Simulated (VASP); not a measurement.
# BAs (P1) in VASP: notebook, part 2 of 2

VASP 6.6.1. Earlier steps stand in the parts before.

**3. Single point, PBE**

This run uses another cell than the first one, of 12.58 Å³/atom, 1.006 times its volume.

Contents of INCAR:

```
SYSTEM = BAs
ALGO = Normal
EDIFF = 1E-6
ENCUT = 520
GGA = PE
ISIF = 2
ISMEAR = -1
LASPH = .True.
LCHARG = .False.
LREAL = Auto
LWAVE = .False.
NBANDS = 66
NELM = 100
PREC = Accurate
SIGMA = 0.086
```

Contents of KPOINTS:

```
k-points
0
Gamma
  2 2 2
  0 0 0
```

Contents of POSCAR:

```
BAs
1.0
    5.8608740000      0.0000000000      0.0000000000
    0.0000000000      5.8608740000      0.0000000000
    0.0000000000      0.0000000000      8.7913110000
B As
12 12
Direct
   -0.0015004588     -0.0073181918     -0.0010056521
    0.0856462705     -0.0152478965      0.3249579045
   -0.0601033225      0.0294447552      0.6914037053
    0.0352220505      0.5073142675     -0.0620180540
    0.0091262839      0.5544920433      0.3246783102
    0.0064606405      0.5149312202      0.6378570841
    0.4964831184     -0.0173269379      0.0384660490
    0.4913698878     -0.0095878192      0.3243351304
    0.5113752659      0.0072647868      0.6543561023
    0.5280261954      0.5178693485     -0.0288475746
    0.5062545279      0.5607622686      0.3064955841
    0.4665747805      0.4713112754      0.6788794072
    0.2438057873      0.2512302773      0.1628140558
    0.2466120241      0.2518713079      0.5001680637
    0.2505285048      0.2687704940      0.8364471465
    0.2507559453      0.7369347985      0.1654879460
    0.2446877377      0.7401005379      0.5018961336
    0.2519059444      0.7350053934      0.8340836765
    0.7308408268      0.2469199986      0.1639061569
    0.7773779133      0.2576987664      0.4894520283
    0.7521873018      0.2608436899      0.8448143855
    0.7498209311      0.7633107281      0.1616730428
    0.7528247493      0.7488579348      0.5064351608
    0.7412919984      0.7433944152      0.8367540404
```

Potentials or basis: VASP PAW PBE potentials, release 64 (B, As).

Run with:

```sh
$ cat potpaw_PBE.64/B/POTCAR potpaw_PBE.64/As/POTCAR > POTCAR
$ mpirun -np 1 vasp_std > vasp.out
```

Wall time 4.4 min (1 thread of Intel Xeon Platinum 8375C at 2.90GHz (Ice Lake), shared host); peak memory 0.41 GiB.

It converged, with:

```yaml
Free_energy: -100.8889 eV
Pressure: 4.5 GPa
Largest_force: 1.294 eV/Å
Band_gap_on_the_k_mesh: zero (band 48 reaches 7.87 eV, above the bottom of band 49 at 6.34 eV)
```

Forces in eV/Å, atoms in the order of the input:
```
B   -0.256 -0.071  0.216
B    0.631  0.303  0.429
B   -0.218  0.267  0.112
B   -1.067 -0.207 -0.329
B   -0.085  0.101 -0.226
B   -0.321  0.046 -0.579
B   -0.039  0.391  0.441
B    0.232  0.003 -0.068
B    0.267 -0.060 -0.177
B   -0.234 -0.014 -0.085
B   -0.110  0.151  0.349
B    0.270 -0.053  0.063
As  -0.552 -0.298 -0.041
As   0.512 -0.194  0.240
As   0.301 -1.236 -0.231
As  -0.322 -0.204 -0.470
As   0.137 -0.124  0.143
As   0.388  1.151 -0.171
As  -0.168  0.465  0.329
As  -0.152  0.041  0.161
As   0.153 -0.462 -0.167
As   0.415 -0.387 -0.055
As  -0.328 -0.364  0.147
As   0.548  0.755 -0.032
```

Stress tensor (GPa, compression positive):
```
 7.27  0.27 -2.06
 0.27  5.20  0.10
-2.06  0.10  1.04
```

Levels at points of the mesh, in eV from the Fermi level:
| k point | band 44 | band 45 | band 46 | band 47 | band 48 | band 49 | band 50 | band 51 | band 52 | band 53 |
| --- | --- | --- | --- | --- | --- | --- | --- | --- | --- | --- |
| (0.00, 0.00, 0.00) | -0.20 | -0.13 | 0.04 | 0.12 | 0.32 | 0.43 | 0.51 | 0.66 | 0.93 | 1.04 |
| (0.50, 0.00, 0.00) | -0.97 | -0.63 | -0.43 | -0.23 | -0.16 | -0.06 | 0.11 | 0.30 | 0.42 | 0.57 |
| (0.00, 0.50, 0.00) | -0.94 | -0.51 | -0.30 | -0.15 | -0.14 | -0.07 | 0.16 | 0.23 | 0.41 | 0.56 |
| (0.50, 0.50, 0.00) | -2.40 | 0.10 | 0.32 | 0.37 | 0.51 | 0.54 | 0.59 | 0.65 | 0.78 | 0.86 |
| (0.00, 0.00, 0.50) | -0.41 | -0.31 | -0.25 | -0.11 | 0.00 | 0.29 | 0.44 | 0.98 | 1.10 | 1.71 |
| (0.50, 0.00, 0.50) | -0.97 | -0.85 | -0.40 | -0.21 | -0.03 | 0.07 | 0.28 | 0.41 | 0.47 | 0.62 |
| (0.00, 0.50, 0.50) | -0.98 | -0.48 | -0.44 | -0.10 | -0.03 | 0.08 | 0.14 | 0.30 | 0.36 | 0.62 |
| (0.50, 0.50, 0.50) | -1.78 | -1.58 | -1.49 | -1.38 | -1.06 | -1.02 | -0.94 | -0.87 | -0.53 | -0.25 |

Caveat: the k points lie up to 0.54 Å⁻¹ apart; forces of over 1 eV/Å act on the atoms, so gaps and moduli don't describe the material at rest.

**4. Single point, PBE**

This run uses another cell than the first one, of 12.79 Å³/atom, 1.023 times its volume.

Contents of INCAR:

```
ALGO     = Normal         # electronic algorithm
EDIFF    = 1E-6           # SCF threshold, eV
ENCUT    = 520            # plane-wave cutoff, eV
GGA      = PE             # functional
ISIF     = 2              # what is computed and relaxed
ISMEAR   = -1             # smearing method
LASPH    = True           # aspherical terms in the spheres
LCHARG   = False          # write CHGCAR
LREAL    = Auto         
LWAVE    = False          # write WAVECAR
NBANDS   = 66             # bands
NELM     = 80             # most SCF steps
PREC     = Accurate       # precision mode
SIGMA    = 0.086          # smearing width, eV
```

Contents of KPOINTS:

```
k-points
0
Gamma
  2 2 2
```

Contents of POSCAR:

```
BAs
1.0
    5.8932060000      0.0000000000      0.0000000000
    0.0000000000      5.8932060000      0.0000000000
    0.0000000000      0.0000000000      8.8398090000
B As
12 12
Direct
   -0.0032031801     -0.0116082825     -0.0027889743
    0.1272558604     -0.0124485721      0.3224879633
   -0.0756805379      0.0362296855      0.7002727095
    0.0261955886      0.5138238847     -0.0920065128
    0.0131341073      0.5859281009      0.3099038678
    0.0041744680      0.5193707805      0.6211323118
    0.4928826517     -0.0185645979      0.0598105683
    0.4910405304     -0.0078458143      0.3230691975
    0.5091805717      0.0124806430      0.6456469817
    0.5411002093      0.5096628219     -0.0381820467
    0.5035532442      0.5835239766      0.2989851930
    0.4536965109      0.4632453032      0.6888600195
    0.2406187736      0.2542315677      0.1638058017
    0.2460962675      0.2524681812      0.4983638221
    0.2552106612      0.2729821425      0.8372908283
    0.2480373162      0.7331556032      0.1641381618
    0.2386093410      0.7348467031      0.5040893983
    0.2549079398      0.7367207255      0.8348610247
    0.7220719927      0.2467558405      0.1627664127
    0.7871603334      0.2628828858      0.4844777755
    0.7530588613      0.2643340484      0.8479728465
    0.7487744362      0.7709453903      0.1598003984
    0.7550676151      0.7489777211      0.5082577010
    0.7364329365      0.7463287386      0.8379615442
```

Run with:

```sh
$ cat potpaw_PBE.64/B/POTCAR potpaw_PBE.64/As/POTCAR > POTCAR
$ mpirun -np 1 vasp_std > vasp.out
```

It took 5.1 min on 1 thread of Intel Xeon Platinum 8375C at 2.90GHz (Ice Lake), shared host; peak memory 0.43 GiB.

It converged, with:

```yaml
Free_energy: -101.6764 eV
Pressure: 6.0 GPa
Largest_force: 2.206 eV/Å
Band_gap_on_the_k_mesh: zero (band 48 reaches 7.53 eV, above the bottom of band 49 at 6.31 eV)
```

Forces on the atoms (eV/Å):
```
B   -0.382 -0.005  0.237
B    1.512  0.568  0.759
B   -0.335  0.131 -0.271
B   -1.779 -0.512 -1.200
B   -0.816  0.380 -0.024
B   -0.467 -0.273 -0.139
B   -0.179  0.684  0.382
B   -0.282 -0.208 -0.275
B    0.228  0.063 -0.302
B   -0.811 -0.268 -0.040
B    0.194  0.079  0.682
B    0.626  0.133 -0.197
As  -0.773 -0.748 -0.402
As   0.746 -0.454  0.365
As   0.113 -1.467  0.259
As  -0.059  0.071 -0.924
As   0.572 -0.002  0.234
As   0.684  1.490 -0.067
As  -0.135  0.573  0.399
As  -0.280 -0.072  0.430
As   0.625 -0.413 -0.022
As   0.576 -0.541 -0.004
As  -0.570 -0.172  0.171
As   0.991  0.962 -0.050
```

Stress tensor (GPa, compression positive):
```
 9.40  0.45 -2.77
 0.45  5.29 -0.56
-2.77 -0.56  3.46
```

Levels at points of the mesh, in eV from the Fermi level:
| k point | band 46 | band 47 | band 48 | band 49 | band 50 | band 51 |
| --- | --- | --- | --- | --- | --- | --- |
| (0.00, 0.00, 0.00) | -0.06 | 0.06 | 0.26 | 0.47 | 0.48 | 0.72 |
| (0.50, 0.00, 0.00) | -0.45 | -0.24 | -0.13 | 0.08 | 0.31 | 0.40 |
| (0.00, 0.50, 0.00) | -0.27 | -0.17 | -0.09 | -0.01 | 0.16 | 0.31 |
| (0.50, 0.50, 0.00) | 0.10 | 0.23 | 0.46 | 0.51 | 0.61 | 0.65 |
| (0.00, 0.00, 0.50) | -0.15 | 0.00 | 0.04 | 0.55 | 0.62 | 1.11 |
| (0.50, 0.00, 0.50) | -0.50 | -0.36 | -0.21 | 0.00 | 0.22 | 0.30 |
| (0.00, 0.50, 0.50) | -0.53 | -0.33 | -0.09 | -0.05 | 0.02 | 0.21 |
| (0.50, 0.50, 0.50) | -1.42 | -1.23 | -0.83 | -0.76 | -0.71 | -0.67 |

Caveat: the k points lie up to 0.53 Å⁻¹ apart; forces of over 1 eV/Å act on the atoms, so gaps and moduli don't describe the material at rest.

**5. Overview**

```tsv
cell	gap on the mesh (eV)	pressure (GPa)	largest force (eV/Å)
a = 5.850, b = 5.850, c = 8.774 Å, 24 atoms	none	1.3	0.56
a = 5.861, b = 5.861, c = 8.791 Å, 24 atoms	none	4.5	1.29
a = 5.893, b = 5.893, c = 8.840 Å, 24 atoms	none	6.0	2.21
```

Alike in all rows: task single point; level PBE; potentials or basis VASP PAW PBE potentials, release 64 (B, As); no spin polarisation; k mesh 2 × 2 × 2; cutoff (eV) 520; smearing fermi-dirac 0.086 eV.

Caveats: all runs use coarse meshes; forces of over 1 eV/Å act on the atoms, so gaps and moduli don't describe the material at rest (some runs).

Total energies depend on the potentials used, so only differences within one code and one set of settings carry meaning.
